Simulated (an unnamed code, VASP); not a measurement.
# Two plane-wave programs on BN

INCAR

```
SYSTEM = BN
  ALGO = Normal
  EDIFF = 1E-7
  ENCUT = 520
  ISIF = 2
  ISMEAR = 0
  LASPH = .TRUE.
  LCHARG = .TRUE.
  LELF = .TRUE.
  LREAL = .FALSE.
  LVHAR = .TRUE.
  LWAVE = .FALSE.
  NBANDS = 16
  NELM = 60
  PREC = Accurate
  SIGMA = 0.05
```

Contents of KPOINTS:

```
k-points
0
G
  12 12 4
  0 0 0
```

The input POSCAR:

```
BN
1.0
    2.3514876125      0.0000000000      0.0000000000
   -1.1757438062      2.0364480091      0.0000000000
    0.0000000000      0.0000000000      6.9246607213
B N
2 2
Direct
    0.3333333333      0.6666666667      0.2500000000
    0.6666666667      0.3333333333      0.7500000000
    0.3333333333      0.6666666667      0.7500000000
    0.6666666667      0.3333333333      0.2500000000
```

Input for the unnamed code:

```yaml
crystal:
  lattice:
    - [2.3514876125, 0.0, 0.0]
    - [-1.1757438062, 2.0364480091, 0.0]
    - [0.0, 0.0, 6.9246607213]
  atoms:
    - { symbol: B, position: [0.3333333333, 0.6666666667, 0.25] }
    - { symbol: B, position: [0.6666666667, 0.3333333333, 0.75] }
    - { symbol: "N", position: [0.3333333333, 0.6666666667, 0.75] }
    - { symbol: "N", position: [0.6666666667, 0.3333333333, 0.25] }
basis:
  ecutwfc: 520.0
kpoints:
  mp_grid: { grid: [12, 12, 4] }
hamiltonian:
  xc: lda
  pseudopotentials: { kind: paw, paw: { folder: soft_1 } }
scf:
  occupations: { method: gaussian, width: 0.05 }
output:
  forces: true
  stress: true
  eigenvalues: true
```

Alike in both runs: task single point; functional LDA; k mesh 12 × 12 × 4; occupations gaussian, width 0.05 eV; no spin polarisation.

|  | VASP | unnamed code |
| --- | --- | --- |
| version | VASP 6.6.1 | unnamed code |
| potentials or method | VASP PAW LDA potentials, release 64 (B, N), cutoff 520 eV | scalar-relativistic, plane waves, PAW |
| valence electrons in the cell | 16 | 16 |

```tsv
	VASP	unnamed code	unnamed code less VASP
gap on the k mesh at the Fermi level (eV)	4.42	4.44	+0.016
least direct gap on the mesh (eV)	4.96	4.97	+0.006
```

LDA's correlation is that of Perdew and Zunger in VASP and of Perdew and Wang (1992) in the unnamed code.

Time and hardware:

|  | unnamed code | VASP |
| --- | --- | --- |
| wall time | 1.1 s | not given |
| run on | 1 thread | 1 core |
| processor | Intel Xeon 6975P-C (Granite Rapids) | AMD EPYC 7R13 |
| launch command | `dft run input.yaml --threads 1 --pin off --max-ram 2048MiB --backend cpu --events-out ev --progress --plain --runs-dir out` | `mpirun -np 1 vasp_std > vasp.out` |

Each time is that of a single run on a host shared with other jobs, which can slow it. A run may also have computed things that aren't shown. The unnamed code was a development build. These times show the scale of the cost.
